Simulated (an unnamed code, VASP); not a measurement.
Two plane-wave programs on Be16C

```
Be C
1.0
    -2.29000   -3.96640    0.00000
     3.43500   -1.98320    0.00000
     0.00000    0.00000    7.17686
Be C
16 1
Direct
  0.75045 0.49939 0.99376
  0.48029 0.32330 0.24175
  0.75006 0.49469 0.51879
  0.49395 0.33882 0.75631
  0.49405 0.99448 0.99352
  0.25037 0.80283 0.24207
  0.48094 0.01042 0.50753
  0.25049 0.83608 0.75576
  0.25051 0.49741 0.99365
  0.02122 0.32400 0.24137
  0.25036 0.53074 0.50722
  0.00673 0.33903 0.75632
  0.00663 0.99427 0.99351
  0.75006 0.83874 0.23172
  0.02048 0.00980 0.50789
  0.75045 0.83417 0.75608
  0.75117 0.16783 0.37458
```

Alike in both runs: functional PBEsol; k mesh 5 × 6 × 4; occupations gaussian, width 0.15 eV; no spin polarisation.

The unnamed code relaxed the structure, and its values are those at the end. VASP's run is a single point on that final structure, the one shown.

|  | VASP | unnamed code |
| --- | --- | --- |
| version | VASP 6.6.1 | unnamed code |
| potentials or method | VASP PAW PBE potentials, release 64 (Be, C) | scalar-relativistic, plane waves, PAW |
| plane-wave cutoff (eV) | 520 | 420 |
| valence electrons in the cell | 36 | 36 |

|  | VASP | unnamed code | unnamed code less VASP |
| --- | --- | --- | --- |
| rms of the force components (eV/Å) | 0.008 | 0.008 | -0.0001 |

VASP's potentials were made for PBE, not for PBEsol. With one functional, cell and mesh, what is left measures potentials, basis and numerics.

Cost of the runs:

- unnamed code: 30 s of wall time on 2 threads of an AMD EPYC 9R14 (Zen 4), started by `dft run input.yaml --threads 2 --pin off --max-ram 5120MiB --backend cpu --events-out ev --progress --plain --runs-dir out`.

Each time is that of a single run on a host shared with other jobs, which can slow it. The unnamed code's time covers its whole relaxation, of 5 steps. The unnamed code was a development build.
